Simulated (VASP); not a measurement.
# Br (Pm-3m) in VASP: single point with LDA

Aim: the single point of Br with LDA.

Program: VASP 6.6.1. These are calculated values, not measurements. Logs are shortened: lines on timing, memory, paths and dates and some standing lists are left out, and cuts for length are marked.

### Step 1. The cell of the first run

It takes space group Pm-3m (No. 221, cubic). The conventional cell has a = 2.861 Å, b = 2.861 Å, c = 2.861 Å, α = 90.00°, β = 90.00°, γ = 90.00°. Within 3.8 Å of Br (site symmetry m-3m) lie 6 Br at 2.86 Å.

### Step 2. Single point, LDA (23.42 Å³/atom)

Contents of INCAR:

```
SYSTEM = Br
PREC = Accurate ; ENCUT = 500
EDIFF = 1E-6 ; ISMEAR = -1
SIGMA = 0.1 ; LREAL = .False.
LASPH = .True. ; NELM = 120
ALGO = Normal ; ISIF = 2
LWAVE = .False. ; LCHARG = .False.
NBANDS = 10 ; GGA_COMPAT = .False.
```

Contents of KPOINTS:

```
Automatic mesh
0
Gamma
  12 12 12
  0 0 0
```

Contents of POSCAR:

```
Br
1.0
    2.8610383632      0.0000000000      0.0000000000
    0.0000000000      2.8610383632      0.0000000000
    0.0000000000      0.0000000000      2.8610383632
Br
1
Direct
    0.0000000000      0.0000000000      0.0000000000
```

Potentials or basis: VASP PAW LDA potentials, release 64 (Br).

Launch:

```bash
cat potpaw_LDA.64/Br/POTCAR > POTCAR
mpirun -np 1 vasp_std > vasp.out
```

OUTCAR:

```text
SYSTEM = Br
   PREC = Accurate
   ENCUT = 500
   EDIFF = 1E-6
   ISMEAR = -1
   LREAL = .False.
   LASPH = .True.
   NELM = 120
   ISIF = 2

 ion  position               nearest neighbor table
   1  0.000  0.000  0.000-

  LATTYP: Found a simple cubic cell.
 ALAT       =     2.8610383632

  Lattice vectors:

 A1 = (   2.8610383632,   0.0000000000,   0.0000000000)
 A2 = (   0.0000000000,   2.8610383632,   0.0000000000)
 A3 = (   0.0000000000,   0.0000000000,   2.8610383632)

Analysis of symmetry for initial positions (statically):
=====================================================================
 Subroutine PRICEL returns:
 Original cell was already a primitive cell.

 Routine SETGRP: Setting up the symmetry group for a
 simple cubic supercell.

 Subroutine GETGRP returns: Found 48 space group operations
 (whereof 48 operations were pure point group operations)
 out of a pool of 48 trial point group operations.

The static configuration has the point symmetry O_h .

Analysis of symmetry for dynamics (positions and initial velocities):
=====================================================================
 Subroutine PRICEL returns:
 Original cell was already a primitive cell.

 Routine SETGRP: Setting up the symmetry group for a
 simple cubic supercell.

 Subroutine GETGRP returns: Found 48 space group operations
 (whereof 48 operations were pure point group operations)
 out of a pool of 48 trial point group operations.

The dynamic configuration has the point symmetry O_h .

 Subroutine INISYM returns: Found 48 space group operations
 (whereof 48 operations are pure point group operations),
 and found     1 'primitive' translations

----------------------------------------------------------------------------------------

                                     Primitive cell

  volume of cell :      23.4191

  direct lattice vectors                    reciprocal lattice vectors
     2.861038363  0.000000000  0.000000000     0.349523450  0.000000000  0.000000000
     0.000000000  2.861038363  0.000000000     0.000000000  0.349523450  0.000000000
     0.000000000  0.000000000  2.861038363     0.000000000  0.000000000  0.349523450

  length of vectors
     2.861038363  2.861038363  2.861038363     0.349523450  0.349523450  0.349523450

  position of ions in fractional coordinates (direct lattice)
     0.000000000  0.000000000  0.000000000

  ion indices of the primitive-cell ions
   primitive index   ion index
                 1           1

----------------------------------------------------------------------------------------

 KPOINTS: Automatic mesh

Automatic generation of k-mesh.
 Grid dimensions read from file:
 generate k-points for:   12   12   12

 Generating k-lattice:

  Cartesian coordinates                     Fractional coordinates (reciprocal lattice)
     0.029126954  0.000000000  0.000000000     0.083333333  0.000000000  0.000000000
     0.000000000  0.029126954  0.000000000     0.000000000  0.083333333  0.000000000
     0.000000000  0.000000000  0.029126954     0.000000000  0.000000000  0.083333333

  Length of vectors
     0.029126954  0.029126954  0.029126954

  Shift w.r.t. Gamma in fractional coordinates (k-lattice)
     0.000000000  0.000000000  0.000000000

 Subroutine IBZKPT returns following result:
 ===========================================

 Found     84 irreducible k-points:

 Following reciprocal coordinates:
            Coordinates               Weight
  0.000000  0.000000  0.000000      1.000000
  0.083333  0.000000  0.000000      6.000000
  0.166667  0.000000  0.000000      6.000000
  0.250000  0.000000  0.000000      6.000000
  0.333333  0.000000  0.000000      6.000000
  0.416667  0.000000  0.000000      6.000000
[... 16 lines left out ...]
  0.333333  0.333333  0.000000     12.000000
  0.416667  0.333333  0.000000     24.000000
 [... further k-points ...]
   k-points           NKPTS =     84   k-points in BZ     NKDIM =     84   number of bands    NBANDS=     10
   number of dos      NEDOS =    301   number of ions     NIONS =      1
   total plane-waves  NPLWV =  13824
   dimension x,y,z NGX =    24 NGY =   24 NGZ =   24
   dimension x,y,z NGXF=    48 NGYF=   48 NGZF=   48
   ions per type =               1
   NGX,Y,Z   is equivalent  to a cutoff of  13.95, 13.95, 13.95 a.u.
   NGXF,Y,Z  is equivalent  to a cutoff of  27.89, 27.89, 27.89 a.u.
 SYSTEM =  Br
   PREC   = accura    normal or accurate (medium, high low for compatibility)
   ISTART =      0    job   : 0-new  1-cont  2-samecut
   ICHARG =      2    charge: 1-file 2-atom 10-const
   ISPIN  =      1    spin polarized calculation?
   LNONCOLLINEAR =      F non collinear calculations
   LSORBIT =      F    spin-orbit coupling
   LASPH  =      T    aspherical Exc in radial PAW
   ENCUT  =  500.0 eV  36.75 Ry    6.06 a.u.   5.22  5.22  5.22*2*pi/ulx,y,z
   NELM   =    120;   NELMIN=  2; NELMDL= -5     # of ELM steps
   EDIFF  = 0.1E-05   stopping-criterion for ELM
   LREAL  =      F    real-space projection
   EDIFFG = 0.1E-04   stopping-criterion for IOM
   NSW    =      0    number of steps for IOM
   IBRION =     -1    ionic relax: 0-MD 1-quasi-New 2-CG
   NFREE  =      0    steps in history (QN), initial steepest desc. (CG)
   ISIF   =      2    stress and relaxation
   ISYM   =      2    0-nonsym 1-usesym 2-fastsym
   POTIM  = 0.5000    time-step for ionic-motion
   TEBEG  =    0.0;   TEEND  =   0.0 temperature during run
   PSTRESS=    0.0 pullay stress
   NELECT =       7.0000    total number of electrons
   NUPDOWN=      -1.0000    fix difference up-down
   EMIN   =  10.00;   EMAX   =-10.00  energy-range for DOS
   EFERMI =   0.00;   METHOD = LEGACY
   ISMEAR =    -1;   SIGMA  =   0.10  broadening in eV -4-tet -1-fermi 0-gaus
   EFERMI_NEDOS =   21; number of points for ismear=-14 and -15
   IALGO  =     38    algorithm
   IMIX   =      4    mixing-type and parameters
     AMIX     =   0.40;   BMIX     =  1.00
     AMIX_MAG =   1.60;   BMIX_MAG =  1.00
  volume/ion in A,a.u.               =      23.42       158.04
  Fermi-wavevector in a.u.,A,eV,Ry     =   1.094588  2.068471 16.301438  1.198122
  Thomas-Fermi vector in A             =   2.230895
   LORBIT       =      0    0 simple, 1 ext, 2 COOP (PROOUT), +10 PAW based schemes
   GGA     = CA    functional components
   LHFCALC =     F    Hartree Fock is set to
   AEXX    =    0.0000 exact exchange contribution
   IVDW    =     0    specifies the selected vdW correction
   LEPSILON=     F    determine dielectric tensor
   LRPA    =     F    only Hartree local field effects (RPA)
 non-spin polarized calculation
  energy-cutoff  :      500.00
  volume of cell :       23.42
 maximum number of plane-waves:       624
 NGX is ok and might be reduce to    24

 number of electron       6.9999998 magnetization

 Free energy of the ion-electron system (eV)
  ---------------------------------------------------
  ext. energy  EPLUGINS =         0.00000000
  ---------------------------------------------------
  free energy    TOTEN  =        -1.73149017 eV

  energy without entropy =       -1.70181953  energy(sigma->0) =       -1.71665485

 E-fermi :   3.9280     XC(G=0): -10.0367

 val. band max:        3.9139053513   @ k =   0.1667   0.0000   0.0000
 cond. band min:       3.9291652810   @ k =   0.2500   0.2500   0.0833
 fundamental gap:      0.0152599298
 Fermi energy:         3.9279880490

 k-point     1 :       0.0000    0.0000    0.0000
  band No.  band energies     occupation
      1     -13.5428      2.00000
      2       3.6890      1.83203
      3       3.6890      1.83203
      4       3.6890      1.83203
      5      10.4832      0.00000
      6      11.9784      0.00000
      7      11.9784      0.00000
      8      25.2604      0.00000
      9      25.2604      0.00000
     10      25.2604      0.00000

 k-point     2 :       0.0833    0.0000    0.0000
  band No.  band energies     occupation
      1     -13.4637      2.00000
      2       2.9202      1.99992
      3       3.7478      1.71669
      4       3.7478      1.71669
      5      10.8082      0.00000
      6      12.0722      0.00000
      7      12.7370      0.00000
      8      23.7404      0.00000
      9      23.7404      0.00000
     10      25.3392      0.00000

 k-point     3 :       0.1667    0.0000    0.0000
  band No.  band energies     occupation
      1     -13.2362      2.00000
      2       1.3141      2.00000
      3       3.9139      1.07030
      4       3.9139      1.07030
      5      11.3014      0.00000
      6      12.3458      0.00000
      7      14.7196      0.00000
      8      21.7632      0.00000
      9      21.7632      0.00000
     10      24.1119      0.00000

 k-point     4 :       0.2500    0.0000    0.0000
  band No.  band energies     occupation
      1     -12.8929      2.00000
      2      -0.3715      2.00000
      3       4.1552      0.18685
      4       4.1552      0.18685
      5      11.9116      0.00000
      6      12.7708      0.00000
      7      16.7847      0.00000
      8      20.0214      0.00000
      9      20.0214      0.00000
     10      23.0431      0.00000

 k-point     5 :       0.3333    0.0000    0.0000
  band No.  band energies     occupation
      1     -12.5003      2.00000
      2      -1.8057      2.00000
      3       4.4163      0.01503
      4       4.4163      0.01503
      5      12.6944      0.00000
      6      13.2818      0.00000
      7      17.3381      0.00000
      8      18.6599      0.00000
      9      18.6599      0.00000
     10      22.4437      0.00000

 k-point     6 :       0.4167    0.0000    0.0000
  band No.  band energies     occupation
      1     -12.1695      2.00000
      2      -2.7845      2.00000
      3       4.6225      0.00192
      4       4.6225      0.00192
      5      13.6082      0.00000
      6      13.7433      0.00000
      7      16.4953      0.00000
      8      17.7851      0.00000
      9      17.7851      0.00000
     10      21.2514      0.00000
[... 183 lines left out ...]
 k-point    21 :       0.4167    0.2500    0.0000
  band No.  band energies     occupation
      1     -11.5391      2.00000
      2      -2.1184      2.00000
      3       0.9329      2.00000
      4       5.0475      0.00003
      5      10.7739      0.00000
      6      14.6801      0.00000
      7      18.5626      0.00000
      8      19.2687      0.00000
      9      19.5749      0.00000
     10      21.7503      0.00000

 k-point    22 :       0.5000    0.2500    0.0000
  band No.  band energies     occupation
      1     -11.4084      2.00000
      2      -2.4648      2.00000
      3       1.0550      2.00000
      4       5.1224      0.00001
      5      10.4582      0.00000
      6      14.9609      0.00000
      7      18.2754      0.00000
      8      19.0596      0.00000
      9      19.5368      0.00000
     10      21.9006      0.00000

 k-point    23 :       0.3333    0.3333    0.0000
  band No.  band energies     occupation
      1     -11.4816      2.00000
      2      -0.8227      2.00000
      3      -0.7056      2.00000
      4       5.0931      0.00002
      5      10.2282      0.00000
      6      14.6826      0.00000
      7      19.5973      0.00000
      8      20.3016      0.00000
      9      20.3293      0.00000
     10      20.6293      0.00000

 k-point    24 :       0.4167    0.3333    0.0000
  band No.  band energies     occupation
      1     -11.1605      2.00000
      2      -1.7164      2.00000
      3      -0.4360      2.00000
      4       5.2822      0.00000
      5       9.2577      0.00000
      6      15.2762      0.00000
      7      19.0579      0.00000
      8      20.0515      0.00000
      9      20.4348      0.00000
     10      20.9342      0.00000

 [... further k-points ...]

------------------------ aborting loop because EDIFF is reached ----------------------------------------

  FORCE on cell =-STRESS in cart. coord.  units (eV):
  Direction    XX          YY          ZZ          XY          YZ          ZX
  --------------------------------------------------------------------------------------
  -------------------------------------------------------------------------------------
  Total        1.1844764      1.1844764      1.1844764     -0.0000000      0.0000000     -0.0000000
  in kB       81.0337537     81.0337537     81.0337537     -0.0000000      0.0000000     -0.0000000
  external PRESSURE =      81.0337537 kB  Pullay stress =       0.0000000 kB

 VOLUME and BASIS-vectors are now :
 -----------------------------------------------------------------------------
  energy-cutoff  :      500.00
  volume of cell :       23.42
      direct lattice vectors                 reciprocal lattice vectors
     2.861038363  0.000000000  0.000000000     0.349523450  0.000000000  0.000000000
     0.000000000  2.861038363  0.000000000     0.000000000  0.349523450  0.000000000
     0.000000000  0.000000000  2.861038363     0.000000000  0.000000000  0.349523450

 POSITION                                       TOTAL-FORCE (eV/Angst)
 -----------------------------------------------------------------------------------
      0.00000      0.00000      0.00000         0.000000      0.000000      0.000000
 -----------------------------------------------------------------------------------
    total drift:                               -0.000000      0.000000      0.000000

  FREE ENERGIE OF THE ION-ELECTRON SYSTEM (eV)
  ---------------------------------------------------
  free  energy   TOTEN  =        -1.7314901709 eV

  energy  without entropy=       -1.7018195335  energy(sigma->0) =       -1.71665485
```

Run time: 8.1 s. Hardware: 1 thread of Intel Xeon 8481C, shared host; peak memory 0.14 GiB.

What came out:

```yaml
Free_energy: -1.7315 eV
Pressure: 8.1 GPa
Band_gap_on_the_k_mesh: zero (an odd number of electrons rules out a gap without spin polarisation)
```

Levels at points of the mesh, in eV from the Fermi level:
| k point | band 1 | band 2 | band 3 | band 4 | band 5 | band 6 | band 7 | band 8 | band 9 |
| --- | --- | --- | --- | --- | --- | --- | --- | --- | --- |
| (0.00, 0.00, 0.00) | -17.47 | -0.24 | -0.24 | -0.24 | 6.56 | 8.05 | 8.05 | 21.33 | 21.33 |
| (0.50, 0.00, 0.00) | -15.96 | -7.06 | 0.77 | 0.77 | 10.01 | 10.31 | 11.87 | 13.55 | 13.55 |
| (0.50, 0.50, 0.00) | -14.52 | -5.50 | -5.50 | 1.68 | 3.57 | 12.51 | 15.53 | 15.53 | 16.65 |
| (0.50, 0.50, 0.50) | -13.10 | -4.17 | -4.17 | -4.17 | 6.33 | 6.33 | 6.33 | 10.57 | 27.15 |

Caveat: the cell stands under pressure; an odd number of electrons without spin polarisation forces a metal; a magnetic or distorted state may lie lower.
